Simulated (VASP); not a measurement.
Wanted: the native input for a VASP 6.6.1 run.

```yaml
Task: single point
Functional: LDA
Potentials_or_basis: VASP PAW LDA potentials, release 64 (Si)
Cutoff: 500 eV
k_mesh: 12 × 12 × 12
Occupations: gaussian, width 0.02 eV
Spin: no spin polarisation
Dipole_correction: no
Further_INCAR_settings: ALGO = Normal; EDIFF = 1e-06; NBANDS = 11
```

The structure of Si lies in POSCAR:

```
Si
1.0
    0.0000000000      2.7007329251      2.7007329251
    2.7007329251      0.0000000000      2.7007329251
    2.7007329251      2.7007329251      0.0000000000
Si
2
Direct
    0.0000000000      0.0000000000      0.0000000000
    0.2500000000      0.2500000000      0.2500000000
```

These files were run (other wordings do the same):

INCAR

```
  PREC = Accurate
  ENCUT = 500
  EDIFF = 1E-6
  ISMEAR = 0
  SIGMA = 0.02
  LREAL = False
  LASPH = True
  NELM = 120
  ALGO = Normal
  ISIF = 2
  LWAVE = False
  LCHARG = False
  GGA = CA
  NBANDS = 11
  GGA_COMPAT = False
```

KPOINTS

```
regular mesh
0
Gamma
  12 12 12
```

Potentials or basis: VASP PAW LDA potentials, release 64 (Si).

Command:

```console
$ cat potpaw_LDA.64/Si/POTCAR > POTCAR
$ mpirun -np 1 vasp_std > vasp.out
```

Results of the run:

| Quantity | Value |
| --- | --- |
| Pressure | 0.1 GPa |
| Band gap on the k mesh | 0.44 eV (least direct gap 2.53 eV) |

Wall time 21 s on 1 thread of Intel Xeon 8481C, with other jobs on the host, peak memory 0.14 GiB.
